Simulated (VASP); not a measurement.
Wanted: the native input for a VASP 6.6.1 run.

```
Task                   : single point
Functional             : BLYP
Potentials or basis    : VASP PAW PBE potentials, release 64 (Be)
Cutoff                 : 520 eV
k mesh                 : 26 × 26 × 15
Occupations            : fermi-dirac, width 0.1 eV
Spin                   : no spin polarisation
Dipole correction      : no
Further INCAR settings : ALGO = Normal; EDIFF = 1e-06; NBANDS = 9
```

The structure of Be lies in POSCAR:

```
Be
1.0
    2.2098054788      0.0000000000      0.0000000000
   -1.1049027394      1.9137476821      0.0000000000
    0.0000000000      0.0000000000      3.4503891207
Be
2
Direct
    0.3333333333      0.6666666667      0.2500000000
    0.6666666667      0.3333333333      0.7500000000
```

These files were run (other wordings do the same):

INCAR

```
PREC = Accurate
ENCUT = 520
EDIFF = 1E-6
ISMEAR = -1
SIGMA = 0.1
LREAL = F
LASPH = T
NELM = 60
ALGO = Normal
ISIF = 2
LWAVE = F
LCHARG = F
GGA = B5
ALDAX = 1.0
AGGAX = 1.0
AGGAC = 1.0
ALDAC = 0.0
NBANDS = 9
```

KPOINTS

```
Automatic mesh
0
Gamma
  26 26 15
```

Potentials or basis: VASP PAW PBE potentials, release 64 (Be).

Command:

```console
$ cat potpaw_PBE.64/Be/POTCAR > POTCAR
$ mpirun -np 1 vasp_std > vasp.out
```

Results of the run:

* Pressure: 11.7 GPa
* Band gap on the k mesh: zero (bands 2 and 3 overlap by 1.79 eV)

Caveat: the cell stands under pressure; the PAW data sets were made with another functional, which shifts forces and pressure a little.

Run time: 24 s on 1 thread of Intel Xeon 8481C, on a shared host, peak memory 0.17 GiB.
